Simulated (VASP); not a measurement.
Write the native input for VASP 6.6.1 that does the following.

| Quantity | Value |
| --- | --- |
| Task | electric field gradients |
| Functional | LDA |
| Potentials or basis | VASP PAW LDA potentials, release 64 (C) |
| Cutoff | 520 eV |
| k mesh | 16 × 16 × 16 |
| Occupations | fermi-dirac, width 0.03 eV |
| Spin | no spin polarisation |
| Dipole correction | no |
| Further INCAR settings | ALGO = Normal; EDIFF = 1e-08; NBANDS = 8 |

The structure of C lies in POSCAR:

```
C
1.0
   -1.1840853012      1.1840853012      1.1840853012
    1.1840853012     -1.1840853012      1.1840853012
    1.1840853012      1.1840853012     -1.1840853012
C
1
Direct
    0.0000000000      0.0000000000      0.0000000000
```

These files were run (other wordings do the same):

INCAR

```
PREC = Accurate
ENCUT = 520
EDIFF = 1E-8
ISMEAR = -1
SIGMA = 0.03
LREAL = False
LASPH = True
NELM = 120
ALGO = Normal
ISIF = 2
LWAVE = False
LCHARG = False
LEFG = True
NBANDS = 8
GGA_COMPAT = False
```

KPOINTS

```
regular mesh
0
Gamma
  16 16 16
```

Potentials or basis: VASP PAW LDA potentials, release 64 (C).

The run is started by

```bash
$ cat potpaw_LDA.64/C/POTCAR > POTCAR
$ mpirun -np 1 vasp_std > vasp.out
```

It gave:

The pressure is -11.0 GPa. The band gap on the k mesh is zero (bands 2 and 3 overlap by 13.95 eV) and the largest electric field gradient by atom is under 0.05 V/Å² on every atom.

Caveat: the cell stands under tension.

Wall time 3.5 s on 1 thread of Intel Xeon 8481C (shared host), peak memory 0.11 GiB.
